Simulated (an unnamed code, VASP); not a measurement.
# Zr2TiB2 in VASP and in the unnamed code

```xyz
5
Lattice="3.0324 0.0000 0.0000 0.0000 3.0324 0.0000 0.0000 0.0000 8.4540" Properties=species:S:1:pos:R:3 pbc="T T T"
Zr    1.5162    1.5162    6.1407
Zr    1.5162    1.5162    2.3133
Ti    0.0000    0.0000    0.0000
B     1.5162    0.0000    4.2270
B     0.0000    1.5162    4.2270
```

Change from the starting cell: species swapped into the BaAs2Pd2 type (P4/mmm, No. 123).

Alike in both runs: functional PBE; k mesh 6 × 6 × 4; occupations gaussian, width 0.1 eV; no spin polarisation.

The unnamed code relaxed the structure, and its values are those at the end. VASP's run is a single point on that final structure, the one shown.

|  | VASP | unnamed code |
| --- | --- | --- |
| version | VASP 6.6.1 | unnamed code |
| potentials or method | VASP PAW PBE potentials, release 64 (Zr_sv, Ti_sv, B) | scalar-relativistic, plane waves, PAW |
| plane-wave cutoff (eV) | 640 | 420 |
| valence electrons in the cell | 42 | 42 |

```tsv
	VASP	unnamed code	unnamed code less VASP
gap on the k mesh at the Fermi level (eV)	none	none	-
pressure (GPa)	0.1	0.1	-0.02
rms of the force components (eV/Å)	0.004	0.003	-0.0007
```

A gap of «none» marks a metal or a gap that the smearing closes. With one functional, cell and mesh, what is left measures potentials, basis and numerics.

Time and hardware:

- unnamed code: 93 s of wall time on 1 thread of an Arm Neoverse V2, started by `dft run input.yaml --threads 1 --pin off --max-ram 2560MiB --backend cpu --events-out ev --progress --plain --runs-dir out`.

Each run was timed once on a host shared with other jobs, which can slow it. The unnamed code's time covers its whole relaxation, of 30 steps. The unnamed code was a development build.
